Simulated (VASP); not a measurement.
Write the native input for VASP 6.6.1 that does the following.

```
Task                   : single point
Functional             : PBE
Potentials or basis    : VASP PAW PBE potentials, release 64 (Mg, O)
Cutoff                 : 600 eV
k mesh                 : 3 × 3 × 3
Occupations            : gaussian, width 0.2 eV
Spin                   : no spin polarisation
Dipole correction      : no
Further INCAR settings : ALGO = Normal; EDIFF = 1e-06; NBANDS = 29
```

The structure of Mg3O2 lies in POSCAR:

```
Mg3O2
1.0
    5.2706995762      0.0000000000      0.0000000000
    0.0000000000      5.2706995762      0.0000000000
    0.0000000000      0.0000000000      5.2706995762
Mg O
6 4
Direct
    0.0000000000      0.5000000000      0.5000000000
    0.5000000000      0.0000000000      0.5000000000
    0.5000000000      0.5000000000      0.0000000000
    0.0000000000      0.5000000000      0.0000000000
    0.5000000000      0.0000000000      0.0000000000
    0.0000000000      0.0000000000      0.5000000000
    0.2500000000      0.2500000000      0.2500000000
    0.7500000000      0.7500000000      0.2500000000
    0.7500000000      0.2500000000      0.7500000000
    0.2500000000      0.7500000000      0.7500000000
```

The cell was generated, and may not be a known phase.

One way to write it, as run:

INCAR

```
  PREC = Accurate
  ENCUT = 600
  EDIFF = 1E-6
  ISMEAR = 0
  SIGMA = 0.2
  LREAL = False
  LASPH = True
  NELM = 120
  ALGO = Normal
  ISIF = 2
  LWAVE = False
  LCHARG = False
  GGA = PE
  NBANDS = 29
  GGA_COMPAT = False
```

KPOINTS

```
Automatic mesh
0
Gamma
  3 3 3
```

Potentials or basis: VASP PAW PBE potentials, release 64 (Mg, O).

The run is started by

```bash
$ cat potpaw_PBE.64/Mg/POTCAR potpaw_PBE.64/O/POTCAR > POTCAR
$ mpirun -np 1 vasp_std > vasp.out
```

It gave:

```yaml
Pressure: -0.2 GPa
Band_gap_on_the_k_mesh: zero (bands 18 and 19 overlap by 0.94 eV)
```

Caveat: the k points lie up to 0.40 Å⁻¹ apart, too coarse for converged energies and pressures of a metal.

Wall time 31 s on 1 thread of Intel(R) Xeon(R) Processor (Emerald Rapids), with other jobs on the host, peak memory 0.24 GiB.
